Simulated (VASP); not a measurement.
Wanted: the native input for a VASP 6.6.1 run.

* Task: single point
* Functional: PBE
* Potentials or basis: VASP PAW PBE potentials, release 64 (Ca_sv, O)
* Cutoff: 600 eV
* k mesh: 8 × 8 × 8
* Occupations: gaussian, width 0.01 eV
* Spin: no spin polarisation
* Dipole correction: no
* Further INCAR settings: ALGO = Normal; EDIFF = 1e-06; NBANDS = 15

The structure of CaO lies in POSCAR:

```
CaO
1.0
    0.0000000000      2.3912015995      2.3912015995
    2.3912015995      0.0000000000      2.3912015995
    2.3912015995      2.3912015995      0.0000000000
Ca O
1 1
Direct
    0.0000000000      0.0000000000      0.0000000000
    0.5000000000      0.5000000000      0.5000000000
```

One way to write it, as run:

INCAR

```
  PREC = Accurate
  ENCUT = 600
  EDIFF = 1E-6
  ISMEAR = 0
  SIGMA = 0.01
  LREAL = False
  LASPH = True
  NELM = 120
  ALGO = Normal
  ISIF = 2
  LWAVE = False
  LCHARG = False
  GGA = PE
  NBANDS = 15
  GGA_COMPAT = False
```

KPOINTS

```
regular mesh
0
Gamma
  8 8 8
```

Potentials or basis: VASP PAW PBE potentials, release 64 (Ca_sv, O).

The run is started by

```bash
$ cat potpaw_PBE.64/Ca_sv/POTCAR potpaw_PBE.64/O/POTCAR > POTCAR
$ mpirun -np 1 vasp_std > vasp.out
```

Results of the run:

```json
{
  "Pressure": "3.9 GPa",
  "Band gap on the k mesh": "3.63 eV (least direct gap 4.00 eV)"
}
```

Caveat: the cell stands under pressure.

Run time: 13 s on 1 thread of Intel(R) Xeon(R) Processor (Emerald Rapids) (shared host), peak memory 0.16 GiB.
